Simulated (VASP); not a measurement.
A run of VASP 6.6.1 is set up as follows.

INCAR

```
SYSTEM = Li3Pr
PREC     = Accurate       ! precision mode
ENCUT    = 520            ! plane-wave cutoff, eV
EDIFF    = 1E-6           ! SCF threshold, eV
ISMEAR   = -1             ! smearing method
SIGMA    = 0.05           ! smearing width, eV
LREAL    = .False.        ! projectors in reciprocal space
LASPH    = .True.         ! aspherical terms in the spheres
NELM     = 150            ! most SCF steps
ALGO     = Normal         ! electronic algorithm
ISIF     = 2              ! what is computed and relaxed
LWAVE    = .False.        ! write WAVECAR
LCHARG   = .False.        ! write CHGCAR
ISPIN    = 2              ! spin polarisation
MAGMOM   = 2 0 0 0        ! initial moments
LORBIT   = 11             ! projections on sites
LMAXMIX  = 6              ! l up to which the mixer works
GGA      = PE             ! functional
NBANDS   = 23             ! bands
```

The input KPOINTS:

```
regular mesh
0
Gamma
  6 6 6
  0 0 0
```

The input POSCAR:

```
Li3Pr
1.0
    0.0000000000      3.6539285447      3.6539285447
    3.6539285447      0.0000000000      3.6539285447
    3.6539285447      3.6539285447      0.0000000000
Pr Li
1 3
Direct
    0.0000000000      0.0000000000      0.0000000000
    0.5000000000      0.5000000000      0.5000000000
    0.7500000000      0.7500000000      0.7500000000
    0.2500000000      0.2500000000      0.2500000000
```

Potentials or basis: VASP PAW PBE potentials, release 64 (Pr, Li_sv).

Launch:

```console
$ cat potpaw_PBE.64/Pr/POTCAR potpaw_PBE.64/Li_sv/POTCAR > POTCAR
$ mpirun -np 1 vasp_std > vasp.out
```

Problem. Predict the band gap on the k mesh.

Solution. Zero (filled and empty bands overlap).

Problem. What does it give for the site moments?

Solution. Pr +2.47; Li +0.01, +0.03 (each value once) μB.

Problem. What does it give for the net moment?

Solution. 3.96 μB per cell.

Caveat: the magnetic or orbital state may not be the lowest; spin-orbit coupling is left out, which moves the levels of the heavy elements; semilocal functionals describe open f shells poorly, which spoils levels, moments and volumes. The state reached can hang on the start; a lower one may exist.

Cost: the PBE single point behind this (4 atoms in its input) needed 5.8 min of wall time on one MPI rank of Intel Xeon Platinum 8259CL (Skylake/Cascade Lake). The host was shared with other jobs, which can slow a run.
